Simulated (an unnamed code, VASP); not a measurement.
# Two plane-wave programs on ZrPdSe4

```
CELL_PARAMETERS angstrom
5.56949 0.00000 0.00000
-2.78475 4.82332 0.00000
0.00000 0.00000 4.91541
ATOMIC_POSITIONS crystal
Zr 0.33333 0.66667 0.00000
Pd 0.00000 0.00000 0.00000
Se 0.66667 0.33333 0.00000
Se 0.49135 0.98270 0.50000
Se 0.01730 0.50865 0.50000
Se 0.49135 0.50865 0.50000
```

Change from the starting cell: species swapped into the TmAlCo4 type (P-6m2, No. 187).

Alike in both runs: functional PBE; k mesh 3 × 3 × 4; occupations gaussian, width 0.1 eV; no spin polarisation.

The unnamed code relaxed the structure, and its values are those at the end. VASP's run is a single point on that final structure, the one shown.

|  | VASP | unnamed code |
| --- | --- | --- |
| version | VASP 6.6.1 | unnamed code |
| potentials or method | VASP PAW PBE potentials, release 64 (Zr_sv, Pd, Se) | scalar-relativistic, plane waves, PAW |
| plane-wave cutoff (eV) | 520 | 420 |
| valence electrons in the cell | 46 | 94 |

|  | VASP | unnamed code | unnamed code less VASP |
| --- | --- | --- | --- |
| gap on the k mesh at the Fermi level (eV) | none | none | - |
| pressure (GPa) | 0.0 | 0.0 | -0.05 |
| rms of the force components (eV/Å) | 0.009 | 0.002 | -0.0062 |

A gap of «none» marks a metal or a gap that the smearing closes. The functional is the same, so the differences come from potentials, cutoffs and numerics. VASP's potentials hold 46 valence electrons a cell and the unnamed code's 94, so a difference there can come from the potentials and not from the codes.

The k mesh is coarse, so the values compare programs but aren't converged.

Cost of the runs:

- unnamed code: 52 s of wall time on 1 thread of an Arm Neoverse V1, started by `dft run input.yaml --threads 1 --pin off --max-ram 2560MiB --backend cpu --events-out ev --progress --plain --runs-dir out`.

Each run was timed once on a shared host, so it is rough. The unnamed code's time covers its whole relaxation, of 6 steps. The unnamed code was a development build. These times show the scale of the cost.
